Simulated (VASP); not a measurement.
Here is a VASP 6.6.1 calculation.

Contents of INCAR:

```
SYSTEM = SiGe
  ALGO = Normal
  EDIFF = 1E-7
  ENCUT = 520
  GGA = PS
  ISIF = 2
  ISMEAR = 0
  LASPH = .True.
  LCHARG = .True.
  LELF = .True.
  LREAL = .False.
  LVHAR = .True.
  LWAVE = .False.
  NBANDS = 26
  NELM = 100
  PREC = Accurate
  SIGMA = 0.02
```

KPOINTS

```
k-points
0
Gamma
  12 12 6
  0 0 0
```

File POSCAR:

```
SiGe
1.0
    3.9005968893      0.0000000000      0.0000000000
   -1.9502984447      3.3780159961      0.0000000000
    0.0000000000      0.0000000000      6.4433927696
Si Ge
2 2
Direct
    0.6666666667      0.3333333333      0.8745463421
    0.3333333333      0.6666666667      0.3745463421
    0.6666666667      0.3333333333      0.5004526579
    0.3333333333      0.6666666667      0.0004526579
```

Potentials or basis: VASP PAW PBE potentials, release 64 (Si, Ge_d).

The run is started by

```bash
$ cat potpaw_PBE.64/Si/POTCAR potpaw_PBE.64/Ge_d/POTCAR > POTCAR
$ mpirun -np 1 vasp_std > vasp.out
```

Estimate the band gap on the k mesh.

0.35 eV (least direct gap 0.41 eV).

Estimate the pressure.

0.0 GPa.

Caveat: semilocal functionals underestimate gaps, and a narrow one can read as zero; the PAW data sets were made with another functional, which shifts forces and pressure a little. A k mesh can miss the band edges.

The PBEsol single point behind this (4 atoms in its input) took 1.9 min of wall time on one MPI rank of Intel Xeon Platinum 8375C (Ice Lake). The host was shared, so the time is rough.
